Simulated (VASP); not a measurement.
Set up this calculation in VASP 6.6.1, as the native input.

```
Task                   : single point
Functional             : PBE
Dispersion             : D3(BJ)
Potentials or basis    : VASP PAW PBE potentials, release 64 (Al, P)
Cutoff                 : 400 eV
k mesh                 : 9 × 9 × 1
Occupations            : gaussian, width 0.02 eV
Spin                   : no spin polarisation
Dipole correction      : yes
Further INCAR settings : ALGO = Normal; EDIFF = 1e-06; NBANDS = 11; NELMDL = -8
```

The structure of AlP lies in POSCAR:

```
AlP
1.0
    3.8710000000      0.0000000000      0.0000000000
   -1.9355000000      3.3523843381      0.0000000000
    0.0000000000      0.0000000000     28.0000000000
Al P
1 1
Direct
    0.3333333333      0.6666666667      0.5025535714
    0.6666666667      0.3333333333      0.4974464286
```

These files were run (other wordings do the same):

INCAR

```
ALGO = Normal
DIPOL = 0.5 0.5 0.500
EDIFF = 1E-6
ENCUT = 400
GGA = PE
GGA_COMPAT = False
IDIPOL = 3
ISIF = 2
ISMEAR = 0
IVDW = 12
LASPH = True
LCHARG = False
LDIPOL = True
LREAL = False
LWAVE = False
NBANDS = 11
NELM = 120
NELMDL = -8
PREC = Accurate
SIGMA = 0.02
```

KPOINTS

```
k-points
0
Gamma
  9 9 1
```

Potentials or basis: VASP PAW PBE potentials, release 64 (Al, P).

Launch:

```sh
$ cat potpaw_PBE.64/Al/POTCAR potpaw_PBE.64/P/POTCAR > POTCAR
$ mpirun -np 1 vasp_std > vasp.out
```

It gave:

The largest force is 0.020 eV/Å, the band gap on the k mesh is 2.51 eV (least direct gap 2.69 eV) and the dispersion energy per atom is -0.130 eV.

It took 58 s on 1 thread of Intel Xeon 8481C, on a shared host, peak memory 0.38 GiB.
